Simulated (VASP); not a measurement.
# TiTe (Pm-3m) in VASP: further runs

Runs on TiTe. Level: PBE. Tasks: single point.

Program: VASP 6.6.1. These are calculated values, not measurements. Logs are shortened: lines on timing, memory, paths and dates and some standing lists are left out, and cuts for length are marked.

## 1. The cell of the first run

It takes space group Pm-3m (No. 221, cubic). The conventional cell has a = 3.557 Å, b = 3.557 Å, c = 3.557 Å, α = 90.00°, β = 90.00°, γ = 90.00°. Ti (site symmetry m-3m) has 8 Te at 3.08 Å and 6 Ti at 3.56 Å within 4.1 Å. Within 4.1 Å of Te (site symmetry m-3m) lie 8 Ti at 3.08 Å and 6 Te at 3.56 Å.

## 2. Single point, PBE

File INCAR:

```
  ALGO = Normal
  EDIFF = 1E-6
  ENCUT = 500
  GGA = PE
  GGA_COMPAT = False
  ISIF = 2
  ISMEAR = -1
  LASPH = True
  LCHARG = True
  LELF = True
  LREAL = False
  LVHAR = True
  LWAVE = False
  NBANDS = 16
  NELM = 120
  PREC = Accurate
  SIGMA = 0.05
```

File KPOINTS:

```
k-points
0
Gamma
  7 7 7
```

File POSCAR:

```
TiTe
1.0
    3.5569683798      0.0000000000      0.0000000000
    0.0000000000      3.5569683798      0.0000000000
    0.0000000000      0.0000000000      3.5569683798
Ti Te
1 1
Direct
    0.0000000000      0.0000000000      0.0000000000
    0.5000000000      0.5000000000      0.5000000000
```

Potentials or basis: VASP PAW PBE potentials, release 64 (Ti_sv, Te).

On the command line:

```sh
$ cat potpaw_PBE.64/Ti_sv/POTCAR potpaw_PBE.64/Te/POTCAR > POTCAR
$ mpirun -np 1 vasp_std > vasp.out
```

OUTCAR:

```text
EDIFF = 1E-6
   ENCUT = 500
   GGA = PE
   ISIF = 2
   ISMEAR = -1
   LASPH = True
   LREAL = False
   NELM = 120
   PREC = Accurate

 ion  position               nearest neighbor table
   1  0.000  0.000  0.000-   2 3.08   2 3.08   2 3.08   2 3.08   2 3.08   2 3.08   2 3.08   2 3.08

   2  0.500  0.500  0.500-   1 3.08   1 3.08   1 3.08   1 3.08   1 3.08   1 3.08   1 3.08   1 3.08

  LATTYP: Found a simple cubic cell.
 ALAT       =     3.5569683798

  Lattice vectors:

 A1 = (   3.5569683798,   0.0000000000,   0.0000000000)
 A2 = (   0.0000000000,   3.5569683798,   0.0000000000)
 A3 = (   0.0000000000,   0.0000000000,   3.5569683798)

Analysis of symmetry for initial positions (statically):
=====================================================================
 Subroutine PRICEL returns:
 Original cell was already a primitive cell.

 Routine SETGRP: Setting up the symmetry group for a
 simple cubic supercell.

 Subroutine GETGRP returns: Found 48 space group operations
 (whereof 48 operations were pure point group operations)
 out of a pool of 48 trial point group operations.

The static configuration has the point symmetry O_h .

Analysis of symmetry for dynamics (positions and initial velocities):
=====================================================================
 Subroutine PRICEL returns:
 Original cell was already a primitive cell.

 Routine SETGRP: Setting up the symmetry group for a
 simple cubic supercell.

 Subroutine GETGRP returns: Found 48 space group operations
 (whereof 48 operations were pure point group operations)
 out of a pool of 48 trial point group operations.

The dynamic configuration has the point symmetry O_h .

 Subroutine INISYM returns: Found 48 space group operations
 (whereof 48 operations are pure point group operations),
 and found     1 'primitive' translations

----------------------------------------------------------------------------------------

                                     Primitive cell

  volume of cell :      45.0028

  direct lattice vectors                    reciprocal lattice vectors
     3.556968380  0.000000000  0.000000000     0.281138288  0.000000000  0.000000000
     0.000000000  3.556968380  0.000000000     0.000000000  0.281138288  0.000000000
     0.000000000  0.000000000  3.556968380     0.000000000  0.000000000  0.281138288

  length of vectors
     3.556968380  3.556968380  3.556968380     0.281138288  0.281138288  0.281138288

  position of ions in fractional coordinates (direct lattice)
     0.000000000  0.000000000  0.000000000
     0.500000000  0.500000000  0.500000000

  ion indices of the primitive-cell ions
   primitive index   ion index
                 1           1
                 2           2

----------------------------------------------------------------------------------------

 KPOINTS: k-points

Automatic generation of k-mesh.
 Grid dimensions read from file:
 generate k-points for:    7    7    7

 Generating k-lattice:

  Cartesian coordinates                     Fractional coordinates (reciprocal lattice)
     0.040162613  0.000000000  0.000000000     0.142857143  0.000000000  0.000000000
     0.000000000  0.040162613  0.000000000     0.000000000  0.142857143  0.000000000
     0.000000000  0.000000000  0.040162613     0.000000000  0.000000000  0.142857143

  Length of vectors
     0.040162613  0.040162613  0.040162613

  Shift w.r.t. Gamma in fractional coordinates (k-lattice)
     0.000000000  0.000000000  0.000000000

 Subroutine IBZKPT returns following result:
 ===========================================

 Found     20 irreducible k-points:

 Following reciprocal coordinates:
            Coordinates               Weight
  0.000000  0.000000  0.000000      1.000000
  0.142857  0.000000  0.000000      6.000000
  0.285714  0.000000  0.000000      6.000000
  0.428571  0.000000  0.000000      6.000000
  0.142857  0.142857  0.000000     12.000000
  0.285714  0.142857  0.000000     24.000000
[... 12 lines left out ...]
  0.428571  0.428571  0.285714     24.000000
  0.428571  0.428571  0.428571      8.000000
   k-points           NKPTS =     20   k-points in BZ     NKDIM =     20   number of bands    NBANDS=     16
   number of dos      NEDOS =    301   number of ions     NIONS =      2
   total plane-waves  NPLWV =  21952
   dimension x,y,z NGX =    28 NGY =   28 NGZ =   28
   dimension x,y,z NGXF=    56 NGYF=   56 NGZF=   56
   ions per type =               1   1
   NGX,Y,Z   is equivalent  to a cutoff of  13.09, 13.09, 13.09 a.u.
   NGXF,Y,Z  is equivalent  to a cutoff of  26.17, 26.17, 26.17 a.u.
 SYSTEM =  unknown system
   PREC   = accura    normal or accurate (medium, high low for compatibility)
   ISTART =      0    job   : 0-new  1-cont  2-samecut
   ICHARG =      2    charge: 1-file 2-atom 10-const
   ISPIN  =      1    spin polarized calculation?
   LNONCOLLINEAR =      F non collinear calculations
   LSORBIT =      F    spin-orbit coupling
   LASPH  =      T    aspherical Exc in radial PAW
   ENCUT  =  500.0 eV  36.75 Ry    6.06 a.u.   6.49  6.49  6.49*2*pi/ulx,y,z
   NELM   =    120;   NELMIN=  2; NELMDL= -5     # of ELM steps
   EDIFF  = 0.1E-05   stopping-criterion for ELM
   LREAL  =      F    real-space projection
   EDIFFG = 0.1E-04   stopping-criterion for IOM
   NSW    =      0    number of steps for IOM
   IBRION =     -1    ionic relax: 0-MD 1-quasi-New 2-CG
   NFREE  =      0    steps in history (QN), initial steepest desc. (CG)
   ISIF   =      2    stress and relaxation
   ISYM   =      2    0-nonsym 1-usesym 2-fastsym
   POTIM  = 0.5000    time-step for ionic-motion
   TEBEG  =    0.0;   TEEND  =   0.0 temperature during run
   PSTRESS=    0.0 pullay stress
   NELECT =      18.0000    total number of electrons
   NUPDOWN=      -1.0000    fix difference up-down
   EMIN   =  10.00;   EMAX   =-10.00  energy-range for DOS
   EFERMI =   0.00;   METHOD = LEGACY
   ISMEAR =    -1;   SIGMA  =   0.05  broadening in eV -4-tet -1-fermi 0-gaus
   EFERMI_NEDOS =   21; number of points for ismear=-14 and -15
   IALGO  =     38    algorithm
   IMIX   =      4    mixing-type and parameters
     AMIX     =   0.40;   BMIX     =  1.00
     AMIX_MAG =   1.60;   BMIX_MAG =  1.00
  volume/ion in A,a.u.               =      22.50       151.85
  Fermi-wavevector in a.u.,A,eV,Ry     =   1.206199  2.279386 19.795337  1.454916
  Thomas-Fermi vector in A             =   2.341873
   LORBIT       =      0    0 simple, 1 ext, 2 COOP (PROOUT), +10 PAW based schemes
   GGA     = PE    functional components
   LHFCALC =     F    Hartree Fock is set to
   AEXX    =    0.0000 exact exchange contribution
   IVDW    =     0    specifies the selected vdW correction
   LEPSILON=     F    determine dielectric tensor
   LRPA    =     F    only Hartree local field effects (RPA)
 non-spin polarized calculation
  energy-cutoff  :      500.00
  volume of cell :       45.00
 maximum number of plane-waves:      1189
 NGX is ok and might be reduce to    28
   NGX = 13   NGY = 13   NGZ = 13

 number of electron      18.0000011 magnetization

 Free energy of the ion-electron system (eV)
  ---------------------------------------------------
  ext. energy  EPLUGINS =         0.00000000
  ---------------------------------------------------
  free energy    TOTEN  =       -11.70602729 eV

  energy without entropy =      -11.69046515  energy(sigma->0) =      -11.69824622

 E-fermi :   8.8843     XC(G=0): -10.7167

 val. band max:        8.8748329468   @ k =   0.4286   0.2857   0.2857
 cond. band min:       8.9637767315   @ k =   0.2857   0.2857   0.2857
 fundamental gap:      0.0889437847
 Fermi energy:         8.8842884135

 k-point     1 :       0.0000    0.0000    0.0000
  band No.  band energies     occupation
      1     -48.6426      2.00000
      2     -24.8777      2.00000
      3     -24.8777      2.00000
      4     -24.8777      2.00000
      5      -4.4466      2.00000
      6       7.6794      2.00000
[... 8 lines left out ...]
     15      15.4308      0.00000
     16      15.4308      0.00000

 k-point     2 :       0.1429    0.0000    0.0000
  band No.  band energies     occupation
      1     -48.6420      2.00000
      2     -24.8871      2.00000
      3     -24.8768      2.00000
      4     -24.8768      2.00000
      5      -4.2632      2.00000
      6       5.8395      2.00000
[... 8 lines left out ...]
     15      15.2184      0.00000
     16      16.2261      0.00000

 k-point     3 :       0.2857    0.0000    0.0000
  band No.  band energies     occupation
      1     -48.6407      2.00000
      2     -24.9082      2.00000
      3     -24.8747      2.00000
      4     -24.8747      2.00000
      5      -3.7787      2.00000
      6       3.7490      2.00000
[... 8 lines left out ...]
     15      14.7003      0.00000
     16      17.5684      0.00000

 k-point     4 :       0.4286    0.0000    0.0000
  band No.  band energies     occupation
      1     -48.6396      2.00000
      2     -24.9250      2.00000
      3     -24.8731      2.00000
      4     -24.8731      2.00000
      5      -3.2709      2.00000
      6       2.3690      2.00000
[... 8 lines left out ...]
     15      14.2479      0.00000
     16      15.9673      0.00000
[... 248 lines left out ...]
 k-point    18 :       0.4286    0.2857    0.2857
  band No.  band energies     occupation
      1     -48.6360      2.00000
      2     -24.9168      2.00000
      3     -24.8997      2.00000
      4     -24.8983      2.00000
      5      -2.2369      2.00000
      6       3.7101      2.00000
[... 8 lines left out ...]
     15      13.2257      0.00000
     16      14.5548      0.00000

 k-point    19 :       0.4286    0.4286    0.2857
  band No.  band energies     occupation
      1     -48.6350      2.00000
      2     -24.9147      2.00000
      3     -24.9144      2.00000
      4     -24.8971      2.00000
      5      -1.8347      2.00000
      6       4.0402      2.00000
[... 8 lines left out ...]
     15      13.4073      0.00000
     16      13.6783      0.00000

 k-point    20 :       0.4286    0.4286    0.4286
  band No.  band energies     occupation
      1     -48.6340      2.00000
      2     -24.9126      2.00000
      3     -24.9122      2.00000
      4     -24.9122      2.00000
      5      -1.3708      2.00000
      6       4.0927      2.00000
[... 8 lines left out ...]
     15      12.1287      0.00000
     16      12.3270      0.00000

------------------------ aborting loop because EDIFF is reached ----------------------------------------

  FORCE on cell =-STRESS in cart. coord.  units (eV):
  Direction    XX          YY          ZZ          XY          YZ          ZX
  --------------------------------------------------------------------------------------
  -------------------------------------------------------------------------------------
  Total       -2.2936929     -2.2936929     -2.2936929      0.0000000     -0.0000000      0.0000000
  in kB      -81.6593353    -81.6593353    -81.6593353      0.0000000     -0.0000000      0.0000000
  external PRESSURE =     -81.6593353 kB  Pullay stress =       0.0000000 kB

 VOLUME and BASIS-vectors are now :
 -----------------------------------------------------------------------------
  energy-cutoff  :      500.00
  volume of cell :       45.00
      direct lattice vectors                 reciprocal lattice vectors
     3.556968380  0.000000000  0.000000000     0.281138288  0.000000000  0.000000000
     0.000000000  3.556968380  0.000000000     0.000000000  0.281138288  0.000000000
     0.000000000  0.000000000  3.556968380     0.000000000  0.000000000  0.281138288

 POSITION                                       TOTAL-FORCE (eV/Angst)
 -----------------------------------------------------------------------------------
      0.00000      0.00000      0.00000         0.000000      0.000000      0.000000
      1.77848      1.77848      1.77848         0.000000      0.000000      0.000000
 -----------------------------------------------------------------------------------
    total drift:                               -0.000000      0.000000     -0.000000

  FREE ENERGIE OF THE ION-ELECTRON SYSTEM (eV)
  ---------------------------------------------------
  free  energy   TOTEN  =       -11.7060272934 eV

  energy  without entropy=      -11.6904651474  energy(sigma->0) =      -11.69824622
```

It took 20 s on 1 thread of Intel Xeon 8259CL, shared host; peak memory 0.16 GiB.

Results:

```
Free energy            : -11.7060 eV
Pressure               : -8.2 GPa
Band gap on the k mesh : zero (bands 9 and 10 overlap by 1.76 eV)
```

Levels at points of the mesh, in eV from the Fermi level:
```csv
k point,band 7,band 8,band 9,band 10,band 11,band 12
"(0.00, 0.00, 0.00)",-1.20,-1.06,-1.06,-1.06,0.95,0.95
```

Caveat: the cell stands under tension; spin-orbit coupling is left out, which moves the levels of the heavy elements.

## 3. Single point, PBE

This run uses another cell than the first one, of 22.98 Å³/atom.

File INCAR:

```
ALGO = Normal
EDIFF = 1E-6
ENCUT = 500
GGA = PE
GGA_COMPAT = F
ISIF = 2
ISMEAR = -1
LASPH = T
LCHARG = F
LREAL = F
LWAVE = F
NBANDS = 16
NELM = 120
PREC = Accurate
SIGMA = 0.05
```

KPOINTS is that of step 2.

File POSCAR:

```
TiTe
1.0
    3.5820182782      0.0000000000      0.0000000000
    0.0000000000      3.5820182782      0.0000000000
    0.0000000000      0.0000000000      3.5820182782
Ti Te
1 1
Direct
    0.0000000000      0.0000000000      0.0000000000
    0.5000000000      0.5000000000      0.5000000000
```

Potentials or basis: VASP PAW PBE potentials, release 64 (Ti_sv, Te).

On the command line:

```sh
$ cat potpaw_PBE.64/Ti_sv/POTCAR potpaw_PBE.64/Te/POTCAR > POTCAR
$ mpirun -np 1 vasp_std > vasp.out
```

OUTCAR:

```text
EDIFF = 1E-6
   ENCUT = 500
   GGA = PE
   ISIF = 2
   ISMEAR = -1
   LASPH = T
   LREAL = F
   NELM = 120
   PREC = Accurate

 ion  position               nearest neighbor table
   1  0.000  0.000  0.000-   2 3.10   2 3.10   2 3.10   2 3.10   2 3.10   2 3.10   2 3.10   2 3.10

   2  0.500  0.500  0.500-   1 3.10   1 3.10   1 3.10   1 3.10   1 3.10   1 3.10   1 3.10   1 3.10

  LATTYP: Found a simple cubic cell.
 ALAT       =     3.5820182782
[... 561 lines left out ...]
     16      11.9800      0.00000

------------------------ aborting loop because EDIFF is reached ----------------------------------------

  FORCE on cell =-STRESS in cart. coord.  units (eV):
  Direction    XX          YY          ZZ          XY          YZ          ZX
  --------------------------------------------------------------------------------------
  -------------------------------------------------------------------------------------
  Total       -2.6569816     -2.6569816     -2.6569816      0.0000000      0.0000000     -0.0000000
  in kB      -92.6223372    -92.6223372    -92.6223372      0.0000000      0.0000000     -0.0000000
  external PRESSURE =     -92.6223372 kB  Pullay stress =       0.0000000 kB

 VOLUME and BASIS-vectors are now :
 -----------------------------------------------------------------------------
  energy-cutoff  :      500.00
  volume of cell :       45.96
      direct lattice vectors                 reciprocal lattice vectors
     3.582018278  0.000000000  0.000000000     0.279172221  0.000000000  0.000000000
     0.000000000  3.582018278  0.000000000     0.000000000  0.279172221  0.000000000
     0.000000000  0.000000000  3.582018278     0.000000000  0.000000000  0.279172221

 POSITION                                       TOTAL-FORCE (eV/Angst)
 -----------------------------------------------------------------------------------
      0.00000      0.00000      0.00000         0.000000      0.000000      0.000000
      1.79101      1.79101      1.79101         0.000000      0.000000      0.000000
 -----------------------------------------------------------------------------------
    total drift:                               -0.000000      0.000000     -0.000000

  FREE ENERGIE OF THE ION-ELECTRON SYSTEM (eV)
  ---------------------------------------------------
  free  energy   TOTEN  =       -11.6541930105 eV

  energy  without entropy=      -11.6385502924  energy(sigma->0) =      -11.64637165
```

OSZICAR:

```text
N       E                     dE             d eps       ncg     rms          rms(c)
DAV:   1     0.127402487271E+03    0.12740E+03   -0.83539E+03   640   0.109E+03
DAV:   2    -0.491095894316E+01   -0.13231E+03   -0.12841E+03   704   0.292E+02
DAV:   3    -0.130917075939E+02   -0.81807E+01   -0.80085E+01  1024   0.698E+01
DAV:   4    -0.133001830795E+02   -0.20848E+00   -0.20798E+00   728   0.100E+01
DAV:   5    -0.133055922316E+02   -0.54092E-02   -0.54090E-02   872   0.167E+00    0.944E+00
DAV:   6    -0.120401792023E+02    0.12654E+01   -0.11830E+01   688   0.283E+01    0.523E+00
DAV:   7    -0.116873605923E+02    0.35282E+00   -0.22215E+00   680   0.137E+01    0.260E+00
DAV:   8    -0.116742511824E+02    0.13109E-01   -0.40809E-01   704   0.490E+00    0.111E+00
DAV:   9    -0.116549439211E+02    0.19307E-01   -0.51340E-02   720   0.225E+00    0.453E-01
DAV:  10    -0.116542073908E+02    0.73653E-03   -0.44857E-03   816   0.572E-01    0.185E-01
DAV:  11    -0.116542891575E+02   -0.81767E-04   -0.96116E-05   768   0.930E-02    0.577E-02
DAV:  12    -0.116541986663E+02    0.90491E-04   -0.36592E-04   848   0.144E-01    0.346E-02
DAV:  13    -0.116541938878E+02    0.47785E-05   -0.19616E-05   688   0.419E-02    0.157E-02
DAV:  14    -0.116541930105E+02    0.87731E-06   -0.53707E-07   528   0.671E-03
   1 F= -.11654193E+02 E0= -.11646372E+02  d E =-.156427E-01
```

Run time: 26 s. Hardware: 1 thread of Intel Xeon 8259CL, shared host; peak memory 0.16 GiB.

What came out:

```
Free energy            : -11.6542 eV
Pressure               : -9.3 GPa
Band gap on the k mesh : zero (bands 9 and 10 overlap by 1.76 eV)
```

Caveat: the cell stands under tension; spin-orbit coupling is left out, which moves the levels of the heavy elements.

## 4. Single point, PBE

This run uses another cell than the first one, of 23.46 Å³/atom.

File INCAR:

```
SYSTEM = TiTe
PREC = Accurate
ENCUT = 500
EDIFF = 1E-6
ISMEAR = -1
SIGMA = 0.05
LREAL = .False.
LASPH = .True.
NELM = 120
ALGO = Normal
ISIF = 2
LWAVE = .False.
LCHARG = .True.
GGA = PE
LELF = .True.
LVHAR = .True.
NBANDS = 16
GGA_COMPAT = .False.
```

File KPOINTS:

```
Automatic mesh
0
Gamma
  7 7 7
  0 0 0
```

File POSCAR:

```
TiTe
1.0
    3.6067226332      0.0000000000      0.0000000000
    0.0000000000      3.6067226332      0.0000000000
    0.0000000000      0.0000000000      3.6067226332
Ti Te
1 1
Direct
    0.0000000000      0.0000000000      0.0000000000
    0.5000000000      0.5000000000      0.5000000000
```

On the command line:

```sh
$ cat potpaw_PBE.64/Ti_sv/POTCAR potpaw_PBE.64/Te/POTCAR > POTCAR
$ mpirun -np 1 vasp_std > vasp.out
```

Run time: 25 s. Hardware: 1 thread of Intel Xeon 8259CL, shared host; peak memory 0.16 GiB.

Results (log left out):

- Free energy: -11.5962 eV
- Pressure: -10.2 GPa
- Band gap on the k mesh: zero (bands 9 and 10 overlap by 1.77 eV)

Levels at points of the mesh, in eV from the Fermi level:
```tsv
k point	band 6	band 7	band 8	band 9	band 10	band 11	band 12	band 13
(0.00, 0.00, 0.00)	-1.13	-1.13	-1.09	-1.09	-1.09	0.88	0.88	0.88
```

Caveat: the cell stands under tension; spin-orbit coupling is left out, which moves the levels of the heavy elements.

## 5. Overview

| cell | gap on the mesh (eV) | pressure (GPa) |
| --- | --- | --- |
| a = 3.557 Å, 2 atoms | none | -8.2 |
| a = 3.582 Å, 2 atoms | none | -9.3 |
| a = 3.607 Å, 2 atoms | none | -10.2 |

Alike in all rows: task single point; level PBE; potentials or basis VASP PAW PBE potentials, release 64 (Ti_sv, Te); no spin polarisation; k mesh 7 × 7 × 7; cutoff (eV) 500; smearing fermi-dirac 0.05 eV.

Caveats: the cell stands under tension; spin-orbit coupling is left out, which moves the levels of the heavy elements.

Total energies depend on the potentials used, so only differences within one code and one set of settings carry meaning.

The gap in the log of VASP goes by the Fermi energy; the results here count the filled bands.